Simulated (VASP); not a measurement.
# LiF (F-43m) in VASP: elastic constants with LDA

Aim: the elastic constants of LiF with LDA.

Program: VASP 6.6.1. These are calculated values, not measurements. Logs are shortened: lines on timing, memory, paths and dates and some standing lists are left out, and cuts for length are marked.

## 1. The cell of the first run

Symmetry: F-43m, No. 216, cubic system. The conventional cell has a = 4.255 Å, b = 4.255 Å, c = 4.255 Å, α = 90.00°, β = 90.00°, γ = 90.00°. Li (site symmetry -43m) has 4 F at 1.84 Å within 2.4 Å. F (site symmetry -43m) has 4 Li at 1.84 Å within 2.4 Å.

## 2. Elastic constants, LDA

The input, INCAR:

```
SYSTEM = LiF
ALGO     = Normal         ! electronic algorithm
EDIFF    = 1E-8           ! SCF threshold, eV
ENCUT    = 600            ! plane-wave cutoff, eV
IBRION   = 6              ! ionic algorithm
ISIF     = 3              ! what is computed and relaxed
ISMEAR   = 0              ! smearing method
LASPH    = .True.         ! aspherical terms in the spheres
LCHARG   = .True.         ! write CHGCAR
LREAL    = .False.        ! projectors in reciprocal space
LWAVE    = .False.        ! write WAVECAR
NBANDS   = 12             ! bands
NELM     = 80             ! most SCF steps
NFREE    = 2            
NSW      = 1              ! ionic steps
POTIM    = 0.015          ! step
PREC     = Accurate       ! precision mode
SIGMA    = 0.01           ! smearing width, eV
```

The input, KPOINTS:

```
k-points
0
Gamma
  10 10 10
  0 0 0
```

The input, POSCAR:

```
LiF
1.0
    0.0000000000      2.1277000000      2.1277000000
    2.1277000000      0.0000000000      2.1277000000
    2.1277000000      2.1277000000      0.0000000000
Li F
1 1
Direct
    0.0000000000      0.0000000000      0.0000000000
    0.2500000000      0.2500000000      0.2500000000
```

Potentials or basis: VASP PAW LDA potentials, release 64 (Li_sv, F).

Run with:

```bash
$ cat potpaw_LDA.64/Li_sv/POTCAR potpaw_LDA.64/F/POTCAR > POTCAR
$ mpirun -np 1 vasp_std > vasp.out
```

OUTCAR:

```text
SYSTEM = LiF
   EDIFF = 1E-8
   ENCUT = 600
   IBRION = 6
   ISIF = 3
   ISMEAR = 0
   LASPH = .True.
   LREAL = .False.
   NELM = 80
   NFREE = 2
   NSW = 1
   POTIM = 0.015
   PREC = Accurate

 ion  position               nearest neighbor table
   1  0.000  0.000  0.000-   2 1.84   2 1.84   2 1.84   2 1.84
   2  0.250  0.250  0.250-   1 1.84   1 1.84   1 1.84   1 1.84

  LATTYP: Found a face centered cubic cell.
 ALAT       =     4.2554000000

  Lattice vectors:

 A1 = (   0.0000000000,   2.1277000000,   2.1277000000)
 A2 = (   2.1277000000,   0.0000000000,   2.1277000000)
 A3 = (   2.1277000000,   2.1277000000,   0.0000000000)

Analysis of symmetry for initial positions (statically):
=====================================================================
 Subroutine PRICEL returns:
 Original cell was already a primitive cell.

 Routine SETGRP: Setting up the symmetry group for a
 face centered cubic supercell.

 Subroutine GETGRP returns: Found 24 space group operations
 (whereof 24 operations were pure point group operations)
 out of a pool of 48 trial point group operations.

The static configuration has the point symmetry T_d .

Analysis of symmetry for dynamics (positions and initial velocities):
=====================================================================
 Subroutine PRICEL returns:
 Original cell was already a primitive cell.

 Routine SETGRP: Setting up the symmetry group for a
 face centered cubic supercell.

 Subroutine GETGRP returns: Found 24 space group operations
 (whereof 24 operations were pure point group operations)
 out of a pool of 48 trial point group operations.

The dynamic configuration has the point symmetry T_d .

 Subroutine INISYM returns: Found 24 space group operations
 (whereof 24 operations are pure point group operations),
 and found     1 'primitive' translations

----------------------------------------------------------------------------------------

                                     Primitive cell

  volume of cell :      19.2647

  direct lattice vectors                    reciprocal lattice vectors
     0.000000000  2.127700000  2.127700000    -0.234995535  0.234995535  0.234995535
     2.127700000  0.000000000  2.127700000     0.234995535 -0.234995535  0.234995535
     2.127700000  2.127700000  0.000000000     0.234995535  0.234995535 -0.234995535

  length of vectors
     3.009022197  3.009022197  3.009022197     0.407024206  0.407024206  0.407024206

  position of ions in fractional coordinates (direct lattice)
     0.000000000  0.000000000  0.000000000
     0.250000000  0.250000000  0.250000000

  ion indices of the primitive-cell ions
   primitive index   ion index
                 1           1
                 2           2

----------------------------------------------------------------------------------------

 KPOINTS: k-points

Automatic generation of k-mesh.
 Grid dimensions read from file:
 generate k-points for:   10   10   10

 Generating k-lattice:

[... 108 lines left out ...]
  ext. energy  EPLUGINS =         0.00000000
  ---------------------------------------------------
  free energy    TOTEN  =       -10.37940493 eV

  energy without entropy =      -10.37940493  energy(sigma->0) =      -10.37940493

------------------------ aborting loop because EDIFF is reached ----------------------------------------

  FORCE on cell =-STRESS in cart. coord.  units (eV):
  Direction    XX          YY          ZZ          XY          YZ          ZX
  --------------------------------------------------------------------------------------
  -------------------------------------------------------------------------------------
  Total       -0.3113158     -0.3113158     -0.3113158      0.0000000      0.0000000      0.0000000
  in kB      -25.8911038    -25.8911038    -25.8911038      0.0000000      0.0000000      0.0000000
  external PRESSURE =     -25.8911038 kB  Pullay stress =       0.0000000 kB
[... 89 lines left out ...]
  FREE ENERGIE OF THE ION-ELECTRON SYSTEM (eV)
  ---------------------------------------------------
  free  energy   TOTEN  =       -10.3831821458 eV

  energy  without entropy=      -10.3831821458  energy(sigma->0) =      -10.38318215

[... ionic steps 4 to 14 ...]

--------------------------------------- Ionic step       15  -------------------------------------------

 number of electron       9.9999999 magnetization

------------------------ aborting loop because EDIFF is reached ----------------------------------------
[... 67 lines left out ...]
--------------------------------------- Ionic step       17  -------------------------------------------

 number of electron       9.9999995 magnetization

 Free energy of the ion-electron system (eV)
  ---------------------------------------------------
  ext. energy  EPLUGINS =         0.00000000
  ---------------------------------------------------
  free energy    TOTEN  =       -10.37897831 eV

  energy without entropy =      -10.37897831  energy(sigma->0) =      -10.37897831

 E-fermi :  -2.6585     XC(G=0):  -9.6871

 val. band max:       -2.7122105476   @ k =   0.0000   0.0000   0.0000
 cond. band min:       5.0052347818   @ k =   0.0000   0.0000   0.0000
 fundamental gap:      7.7174453295
 Fermi energy:        -2.6585062359

 k-point     1 :       0.0000    0.0000    0.0000
  band No.  band energies     occupation
      1     -41.8594      2.00000
      2     -21.6771      2.00000
      3      -2.7453      2.00000
      4      -2.7282      2.00000
      5      -2.7122      2.00000
      6       5.0052      0.00000
      7      16.4781      0.00000
      8      16.4883      0.00000
      9      16.5000      0.00000
     10      25.2556      0.00000
     11      25.3040      0.00000
     12      25.3507      0.00000
[... 331 lines left out ...]
 k-point    24 :       0.4000    0.3000    0.0000
  band No.  band energies     occupation
      1     -41.8058      2.00000
      2     -21.4766      2.00000
      3      -4.1079      2.00000
      4      -3.4082      2.00000
      5      -3.3958      2.00000
      6       7.5005      0.00000
      7      13.6759      0.00000
      8      16.4282      0.00000
      9      16.5883      0.00000
     10      18.3755      0.00000
     11      25.6387      0.00000
     12      29.0832      0.00000

 [... further k-points ...]
[... 5 lines left out ...]
  --------------------------------------------------------------------------------------
  -------------------------------------------------------------------------------------
  Total       -0.3100156     -0.3086092     -0.3086092      0.0000000      0.0457136      0.0000000
  in kB      -25.7829738    -25.6660078    -25.6660078      0.0000000      3.8018485      0.0000000
  external PRESSURE =     -25.7049965 kB  Pullay stress =       0.0000000 kB
[... 17 lines left out ...]
  FREE ENERGIE OF THE ION-ELECTRON SYSTEM (eV)
  ---------------------------------------------------
  free  energy   TOTEN  =       -10.3789783067 eV

  energy  without entropy=      -10.3789783067  energy(sigma->0) =      -10.37897831

 INTERNAL STRAIN TENSORS FROM STRAINED CELLS
 ============================================

 INTERNAL STRAIN TENSOR FOR ION    1 for displacements in x,y,z  (eV/Angst):
          X           Y           Z          XY          YZ          ZX
  --------------------------------------------------------------------------------
  x     0.00000     0.00000    -0.00000     0.00000     3.04409    -0.00000
  y    -0.00000    -0.00000    -0.00000     0.00000     0.00000     3.04421
  z    -0.00000     0.00000    -0.00000     3.04374     0.00000    -0.00000

 INTERNAL STRAIN TENSORS FROM DISPLACED ATOMS
 ============================================

 INTERNAL STRAIN TENSOR FOR ION    1 for displacements in x,y,z  (eV/Angst):
          X           Y           Z          XY          YZ          ZX
  --------------------------------------------------------------------------------
  x     0.00000     0.00000     0.00000     0.00000     3.04716     0.00000
  y     0.00000     0.00000     0.00000     0.00000     0.00000     3.04716
  z     0.00000     0.00000     0.00000     3.04716     0.00000     0.00000

 INTERNAL STRAIN TENSOR FOR ION    2 for displacements in x,y,z  (eV/Angst):
          X           Y           Z          XY          YZ          ZX
  --------------------------------------------------------------------------------
  x    -0.00000    -0.00000    -0.00000     0.00000    -3.04658     0.00000
  y     0.00000     0.00000     0.00000     0.00000     0.00000    -3.04658
  z    -0.00000    -0.00000    -0.00000    -3.04658     0.00000     0.00000

 Eigenvectors and eigenvalues of the dynamical matrix
 ----------------------------------------------------

   1 f  =   13.456072 THz    84.546993 2PiTHz  448.846243 cm-1    55.649817 meV
             X         Y         Z           dx          dy          dz
      0.000000  0.000000  0.000000     0.854421    0.000000    0.000000
      1.063850  1.063850  1.063850    -0.519581    0.000000    0.000000
[... 21 lines left out ...]
   6 f/i=    0.006542 THz     0.041104 2PiTHz    0.218216 cm-1     0.027055 meV
             X         Y         Z           dx          dy          dz
      0.000000  0.000000  0.000000     0.285427   -0.434161    0.000000
      1.063850  1.063850  1.063850     0.469368   -0.713953    0.000000

--------------------------------------------------------------------------------------------------------

 ELASTIC MODULI CONTR FROM IONIC RELAXATION (kBar)
 Direction    XX          YY          ZZ          XY          YZ          ZX
 --------------------------------------------------------------------------------
 XX          -0.0000     -0.0000     -0.0000     -0.0000     -0.0000      0.0000
 YY          -0.0000     -0.0000     -0.0000     -0.0000     -0.0000      0.0000
 ZZ          -0.0000     -0.0000     -0.0000     -0.0000     -0.0000      0.0000
 XY          -0.0000     -0.0000     -0.0000   -203.4153      0.0000      0.0000
 YZ          -0.0000     -0.0000     -0.0000      0.0000   -203.4153      0.0000
 ZX           0.0000      0.0000      0.0000      0.0000      0.0000   -203.4153
 --------------------------------------------------------------------------------

 TOTAL ELASTIC MODULI (kBar)
 Direction    XX          YY          ZZ          XY          YZ          ZX
 --------------------------------------------------------------------------------
 XX         673.5581    500.1899    500.1899      0.0000     -0.0000     -0.0000
 YY         500.1899    673.5581    500.1899      0.0000      0.0000      0.0000
 ZZ         500.1899    500.1899    673.5581     -0.0000     -0.0000     -0.0000
 XY           0.0000      0.0000     -0.0000    347.2713      0.0000      0.0000
 YZ          -0.0000      0.0000     -0.0000      0.0000    347.2713      0.0000
 ZX          -0.0000      0.0000     -0.0000      0.0000      0.0000    347.2713
 --------------------------------------------------------------------------------
```

Wall time 3.3 min (1 thread of Intel Xeon Platinum 8375C at 2.90GHz (Ice Lake), shared host); peak memory 0.24 GiB.

What came out:

```yaml
Elastic_constants_C11_C12_C44: 65, 47, 35 GPa
Voigt_bulk_modulus: 53 GPa
Highest_phonon_frequency_at_Γ_LO-TO_splitting_left_out: 449 cm⁻¹
```

Phonon frequencies in cm⁻¹ (negative: imaginary):
| q point | frequencies |
| --- | --- |
| (0.000, 0.000, 0.000) | 0 0 0 449 449 449 |

Elastic tensor in Voigt notation (GPa, in the Cartesian axes of the cell as first typed):
```
65 47 47  0  0  0
47 65 47  0  0  0
47 47 65  0  0  0
 0  0  0 35  0  0
 0  0  0  0 35  0
 0  0  0  0  0 35
```

Clamped-ion elastic tensor (GPa):
```
65 47 47  0  0  0
47 65 47  0  0  0
47 47 65  0  0  0
 0  0  0 55  0  0
 0  0  0  0 55  0
 0  0  0  0  0 55
```

Note on the elastic constants: the cell is under a tension of 2.6 GPa (a pressure of −2.6 GPa), the mean of the first three numbers on OUTCAR's first "in kB" line. VASP's IBRION = 6 tables leave the pressure out of the nine constants of the upper-left block (C11, C12, …, C33). This is a convention, and it matters only for a stressed cell: the moduli and the test of stability need the slopes of stress against strain, which include it. So 2.6 GPa was taken from those nine, and the others, such as C44, are unchanged. That makes C11 65 GPa in place of 67, and the Voigt bulk modulus 53 GPa in place of 56. The table in the OUTCAR excerpt is as VASP printed it.

Caveat: the cell is under stress, which shifts elastic constants; the cutoff is under 1.25 times the usual one of these potentials, so pressure, stress and relaxed cells hold a basis-set (Pulay) error.
